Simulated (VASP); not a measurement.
# CeB3H12 (Ce(BH4)3) in VASP: single point with PBE

Aim: the single point of CeB3H12 (Ce(BH4)3) with PBE.

All numbers are computed with VASP 6.6.1; they aren't measurements. Logs are shortened: lines on timing, memory, paths and dates and some standing lists are left out, and cuts for length are marked.

### 1 The cell of the first run

The cell holds a molecule in a box, 16 atoms: a = 14.840 Å, b = 15.540 Å, c = 10.990 Å, α = 90.00°, β = 90.00°, γ = 90.00°.

### 2 Single point, PBE, collinear spin, ferromagnetic start

Input file INCAR:

```
SYSTEM = CeB3H12
ALGO     = Normal         ! electronic algorithm
EDIFF    = 1E-7           ! SCF threshold, eV
ENCUT    = 520            ! plane-wave cutoff, eV
GGA      = PE             ! functional
ISIF     = 2              ! what is computed and relaxed
ISMEAR   = 0              ! smearing method
ISPIN    = 2              ! spin polarisation
LASPH    = .True.         ! aspherical terms in the spheres
LCHARG   = .False.        ! write CHGCAR
LMAXMIX  = 6              ! l up to which the mixer works
LORBIT   = 11             ! projections on sites
LREAL    = Auto         
LWAVE    = .False.        ! write WAVECAR
MAGMOM   = 1 0 0 0 0 0 0 0 0 0 0 0 0 0 0 0 ! initial moments
NBANDS   = 34             ! bands
NELM     = 150            ! most SCF steps
PREC     = Accurate       ! precision mode
SIGMA    = 0.01           ! smearing width, eV
```

Input file KPOINTS:

```
k-points
0
Gamma
  1 1 1
  0 0 0
```

Input file POSCAR:

```
CeB3H12
1.0
   14.8400000000      0.0000000000      0.0000000000
    0.0000000000     15.5400000000      0.0000000000
    0.0000000000      0.0000000000     10.9900000000
Ce B H
1 3 12
Direct
    0.4419872000      0.4998713000      0.5000218400
    0.6153288400      0.5006074600      0.5000218400
    0.3546489200      0.6428597200      0.5000218400
    0.3559838300      0.3561473600      0.5000218400
    0.6965828800      0.4993552100      0.5000218400
    0.5816650900      0.4627702700      0.5905805300
    0.5816650900      0.4627702700      0.4094631500
    0.5832614600      0.5749813400      0.5000218400
    0.3151576800      0.7106840400      0.5000218400
    0.4057938000      0.6339382200      0.5905805300
    0.4057938000      0.6339382200      0.4094631500
    0.3032345000      0.5791531500      0.5000218400
    0.3142210200      0.2895752900      0.5000218400
    0.3385020200      0.4029060500      0.5905805300
    0.3385020200      0.4029060500      0.4094631500
    0.4394642900      0.3454800500      0.5000218400
```

Potentials or basis: VASP PAW PBE potentials, release 64 (Ce, B, H).

Command:

```bash
cat potpaw_PBE.64/Ce/POTCAR potpaw_PBE.64/B/POTCAR potpaw_PBE.64/H/POTCAR > POTCAR
mpirun -np 1 vasp_gam > vasp.out
```

OUTCAR:

```text
SYSTEM = CeB3H12
   EDIFF = 1E-7
   ENCUT = 520
   GGA = PE
   ISIF = 2
   ISMEAR = 0
   ISPIN = 2
   LASPH = .True.
   LORBIT = 11
   LREAL = Auto
   NELM = 150
   PREC = Accurate

 ion  position               nearest neighbor table
   1  0.442  0.500  0.500-   4 2.57   2 2.57   3 2.57
   2  0.615  0.501  0.500-   5 1.21   8 1.25   6 1.26   7 1.26   1 2.57
   3  0.355  0.643  0.500-   9 1.21  12 1.25  10 1.26  11 1.26   1 2.57
   4  0.356  0.356  0.500-  13 1.21  16 1.25  14 1.26  15 1.26   1 2.57
   5  0.697  0.499  0.500-   2 1.21
   6  0.582  0.463  0.591-   2 1.26
   7  0.582  0.463  0.409-   2 1.26
   8  0.583  0.575  0.500-   2 1.25
   9  0.315  0.711  0.500-   3 1.21
  10  0.406  0.634  0.591-   3 1.26
  11  0.406  0.634  0.409-   3 1.26
  12  0.303  0.579  0.500-   3 1.25
  13  0.314  0.290  0.500-   4 1.21
  14  0.339  0.403  0.591-   4 1.26
  15  0.339  0.403  0.409-   4 1.26
  16  0.439  0.345  0.500-   4 1.25

  LATTYP: Found a simple orthorhombic cell.
 ALAT       =    10.9900000000
 B/A-ratio  =     1.3503184713
 C/A-ratio  =     1.4140127389

  Lattice vectors:

 A1 = (   0.0000000000,   0.0000000000,  10.9900000000)
 A2 = (  14.8400000000,   0.0000000000,   0.0000000000)
 A3 = (   0.0000000000,  15.5400000000,   0.0000000000)

Analysis of symmetry for initial positions (statically):
=====================================================================
 Subroutine PRICEL returns:
 Original cell was already a primitive cell.

 Routine SETGRP: Setting up the symmetry group for a
 simple orthorhombic supercell.

 Subroutine GETGRP returns: Found  2 space group operations
 (whereof  1 operations were pure point group operations)
 out of a pool of  8 trial point group operations.

The static configuration has the point symmetry C_1 .
 The point group associated with its full space group is C_1h.

Analysis of symmetry for dynamics (positions and initial velocities):
=====================================================================
 Subroutine PRICEL returns:
 Original cell was already a primitive cell.

 Routine SETGRP: Setting up the symmetry group for a
 simple orthorhombic supercell.

 Subroutine GETGRP returns: Found  2 space group operations
 (whereof  1 operations were pure point group operations)
 out of a pool of  8 trial point group operations.

The dynamic configuration has the point symmetry C_1 .
 The point group associated with its full space group is C_1h.

Analysis of structural, dynamic, and magnetic symmetry:
=====================================================================
 Subroutine PRICEL returns:
 Original cell was already a primitive cell.

 Routine SETGRP: Setting up the symmetry group for a
 simple orthorhombic supercell.

 Subroutine GETGRP returns: Found  2 space group operations
 (whereof  1 operations were pure point group operations)
 out of a pool of  8 trial point group operations.

The overall configuration has the point symmetry C_1 .
 The point group associated with its full space group is C_1h.

 Subroutine INISYM returns: Found  2 space group operations
 (whereof  1 operations are pure point group operations),
 and found     1 'primitive' translations

----------------------------------------------------------------------------------------

                                     Primitive cell

  volume of cell :    2534.4435

  direct lattice vectors                    reciprocal lattice vectors
    14.840000000  0.000000000  0.000000000     0.067385445  0.000000000  0.000000000
     0.000000000 15.540000000  0.000000000     0.000000000  0.064350064  0.000000000
     0.000000000  0.000000000 10.990000000     0.000000000  0.000000000  0.090991811

  length of vectors
    14.840000000 15.540000000 10.990000000     0.067385445  0.064350064  0.090991811

  position of ions in fractional coordinates (direct lattice)
     0.441987200  0.499871300  0.500021840
[... 66 lines left out ...]
   total plane-waves  NPLWV = ******
   dimension x,y,z NGX =   112 NGY =  120 NGZ =   84
   dimension x,y,z NGXF=   224 NGYF=  240 NGZF=  168
   ions per type =               1   3  12
   NGX,Y,Z   is equivalent  to a cutoff of  12.55, 12.84, 12.71 a.u.
   NGXF,Y,Z  is equivalent  to a cutoff of  25.09, 25.68, 25.41 a.u.
 SYSTEM =  CeB3H12
   PREC   = accura    normal or accurate (medium, high low for compatibility)
   ISTART =      0    job   : 0-new  1-cont  2-samecut
   ICHARG =      2    charge: 1-file 2-atom 10-const
   ISPIN  =      2    spin polarized calculation?
   LNONCOLLINEAR =      F non collinear calculations
   LSORBIT =      F    spin-orbit coupling
   LASPH  =      T    aspherical Exc in radial PAW
   ENCUT  =  520.0 eV  38.22 Ry    6.18 a.u.  27.59 28.89 20.43*2*pi/ulx,y,z
   NELM   =    150;   NELMIN=  2; NELMDL= -5     # of ELM steps
   EDIFF  = 0.1E-06   stopping-criterion for ELM
   LREAL  =      T    real-space projection
   EDIFFG = 0.1E-05   stopping-criterion for IOM
   NSW    =      0    number of steps for IOM
   IBRION =     -1    ionic relax: 0-MD 1-quasi-New 2-CG
   NFREE  =      0    steps in history (QN), initial steepest desc. (CG)
   ISIF   =      2    stress and relaxation
   ISYM   =      2    0-nonsym 1-usesym 2-fastsym
   POTIM  = 0.5000    time-step for ionic-motion
   TEBEG  =    0.0;   TEEND  =   0.0 temperature during run
   PSTRESS=    0.0 pullay stress
   NELECT =      33.0000    total number of electrons
   NUPDOWN=      -1.0000    fix difference up-down
   EMIN   =  10.00;   EMAX   =-10.00  energy-range for DOS
   EFERMI =   0.00;   METHOD = LEGACY
   ISMEAR =     0;   SIGMA  =   0.01  broadening in eV -4-tet -1-fermi 0-gaus
   EFERMI_NEDOS =   21; number of points for ismear=-14 and -15
   IALGO  =     38    algorithm
   IMIX   =      4    mixing-type and parameters
     AMIX     =   0.40;   BMIX     =  1.00
     AMIX_MAG =   1.60;   BMIX_MAG =  1.00
  volume/ion in A,a.u.               =     158.40      1068.95
  Fermi-wavevector in a.u.,A,eV,Ry     =   0.385140  0.727809  2.018190  0.148333
  Thomas-Fermi vector in A             =   1.323315
   LORBIT       =     11    0 simple, 1 ext, 2 COOP (PROOUT), +10 PAW based schemes
   GGA     = PE    functional components
   LHFCALC =     F    Hartree Fock is set to
   AEXX    =    0.0000 exact exchange contribution
   IVDW    =     0    specifies the selected vdW correction
   LEPSILON=     F    determine dielectric tensor
   LRPA    =     F    only Hartree local field effects (RPA)
 spin polarized calculation
 Gauss-broadening in eV      SIGMA  =   0.01
  energy-cutoff  :      520.00
  volume of cell :     2534.44
 maximum number of plane-waves:     34118
 NGX is ok and might be reduce to   112
   NGX = 55   NGY = 57   NGZ = 41

 number of electron      32.9999999 magnetization       0.9999999

 Free energy of the ion-electron system (eV)
  ---------------------------------------------------
  ext. energy  EPLUGINS =         0.00000000
  ---------------------------------------------------
  free energy    TOTEN  =       -69.45552177 eV

  energy without entropy =      -69.45007101  energy(sigma->0) =      -69.45279639

 E-fermi :  -4.5205     XC(G=0):  -0.8949

 val. band max:       -4.5223323946   @ k =   0.0000   0.0000   0.0000
 cond. band min:      -4.5186194562   @ k =   0.0000   0.0000   0.0000
 fundamental gap:      0.0037129385
 Fermi energy:        -4.5204759254

 spin component 1

 k-point     1 :       0.0000    0.0000    0.0000
  band No.  band energies     occupation
      1     -39.7134      1.00000
      2     -22.6819      1.00000
      3     -22.6816      1.00000
      4     -22.6448      1.00000
      5     -13.3980      1.00000
      6     -12.8026      1.00000
[... 20 lines left out ...]
     27      -1.0112      0.00000
     28      -1.0111      0.00000
 Fermi energy:        -4.5204759254

 spin component 2

 k-point     1 :       0.0000    0.0000    0.0000
  band No.  band energies     occupation
      1     -39.2532      1.00000
      2     -22.3476      1.00000
      3     -22.3474      1.00000
      4     -22.2900      1.00000
      5     -13.3876      1.00000
      6     -12.7861      1.00000
[... 20 lines left out ...]
     27      -0.8840      0.00000
     28      -0.8838      0.00000
 [bands above 28 left out]

------------------------ aborting loop because EDIFF is reached ----------------------------------------

  FORCE on cell =-STRESS in cart. coord.  units (eV):
  Direction    XX          YY          ZZ          XY          YZ          ZX
  --------------------------------------------------------------------------------------
  -------------------------------------------------------------------------------------
  Total       -1.0731929     -1.0799754     -0.7013037      0.0001996      0.0000000      0.0000000
  in kB       -0.6784311     -0.6827188     -0.4433371      0.0001262      0.0000000      0.0000000
  external PRESSURE =      -0.6014957 kB  Pullay stress =       0.0000000 kB

 VOLUME and BASIS-vectors are now :
 -----------------------------------------------------------------------------
  energy-cutoff  :      520.00
  volume of cell :     2534.44
      direct lattice vectors                 reciprocal lattice vectors
    14.840000000  0.000000000  0.000000000     0.067385445  0.000000000  0.000000000
     0.000000000 15.540000000  0.000000000     0.000000000  0.064350064  0.000000000
     0.000000000  0.000000000 10.990000000     0.000000000  0.000000000  0.090991811

 POSITION                                       TOTAL-FORCE (eV/Angst)
 -----------------------------------------------------------------------------------
      6.55909      7.76800      5.49524        -0.006045      0.000369      0.000000
      9.13148      7.77944      5.49524         0.039566     -0.053881      0.000000
      5.26299      9.99004      5.49524         0.025224      0.058966      0.000000
      5.28280      5.53453      5.49524        -0.065033     -0.006815      0.000000
     10.33729      7.75998      5.49524        -0.163210     -0.000260      0.000000
      8.63191      7.19145      6.49048         0.033304      0.053369     -0.087106
[... 8 lines left out ...]
      5.02337      6.26116      4.50000         0.029940     -0.054017      0.086786
      6.52165      5.36876      5.49524        -0.047033      0.053032      0.000000
 -----------------------------------------------------------------------------------
    total drift:                                0.001556     -0.001683     -0.000000

  FREE ENERGIE OF THE ION-ELECTRON SYSTEM (eV)
  ---------------------------------------------------
  free  energy   TOTEN  =       -69.4555217701 eV

  energy  without entropy=      -69.4500710083  energy(sigma->0) =      -69.45279639

 total charge

# of ion       s       p       d       f       tot
--------------------------------------------------
    1        2.035   5.749   0.631   1.179   9.595
    2        0.704   1.349   0.000   0.000   2.054
    3        0.704   1.349   0.000   0.000   2.054
    4        0.704   1.349   0.000   0.000   2.054
    5        0.603   0.020   0.000   0.000   0.622
    6        0.595   0.017   0.000   0.000   0.612
[... 8 lines left out ...]
   15        0.595   0.017   0.000   0.000   0.612
   16        0.596   0.018   0.000   0.000   0.614
--------------------------------------------------
tot         11.318  10.009   0.631   1.179  23.138

 magnetization (x)

# of ion       s       p       d       f       tot
--------------------------------------------------
    1       -0.004  -0.004   0.012   0.966   0.970
    2       -0.000  -0.003   0.000   0.000  -0.003
    3       -0.000  -0.003   0.000   0.000  -0.003
    4       -0.000  -0.003   0.000   0.000  -0.003
    5       -0.001  -0.000   0.000   0.000  -0.001
    6       -0.001   0.000   0.000   0.000  -0.001
[... 8 lines left out ...]
   15       -0.001   0.000   0.000   0.000  -0.001
   16       -0.001  -0.000   0.000   0.000  -0.001
--------------------------------------------------
tot         -0.015  -0.012   0.012   0.966   0.950
```

Wall time 31 min (1 thread of AMD EPYC 7R43 (Zen 3), shared host); peak memory 2.7 GiB.

Results:

```yaml
Free_energy: -69.4555 eV
Largest_force: 0.164 eV/Å
Gap_between_the_frontier_levels: 0.00 eV
Net_moment: 1.00 μB per cell
Site_moments: Ce +0.97; B -0.00; H -0.00 μB
Valence_electrons_inside_the_program's_atomic_spheres: Ce 9.60; B 2.05; H 0.62, 0.61
```

Forces on the atoms (eV/Å):
```
Ce  -0.006  0.000  0.000
B    0.040 -0.054  0.000
B    0.025  0.059  0.000
B   -0.065 -0.007  0.000
H   -0.163  0.000  0.000
H    0.033  0.053 -0.087
H    0.033  0.053  0.087
H   -0.021 -0.068  0.000
H    0.082 -0.142  0.000
H   -0.062  0.001 -0.087
H   -0.062  0.001  0.087
H    0.070  0.015  0.000
H    0.082  0.142  0.000
H    0.030 -0.054 -0.087
H    0.030 -0.054  0.087
H   -0.047  0.053  0.000
```

Levels at points of the mesh, in eV from the valence-band top:
Spin up:
| k point | band 15 | band 16 | band 17 | band 18 | band 19 | band 20 |
| --- | --- | --- | --- | --- | --- | --- |
| (0.00, 0.00, 0.00) | -3.19 | -3.18 | 0.00 | 0.00 | 0.23 | 0.23 |
Spin down:
```tsv
k point	band 14	band 15	band 16	band 17	band 18	band 19
(0.00, 0.00, 0.00)	-3.52	-3.18	-3.17	0.76	0.76	0.77
```

Caveat: the magnetic or orbital state may not be the lowest; spin-orbit coupling is left out, which moves the levels of the heavy elements; without U or exact exchange the f levels are misplaced, which can close gaps and shift moments and volumes. The state reached can hang on the start; a lower one may exist.
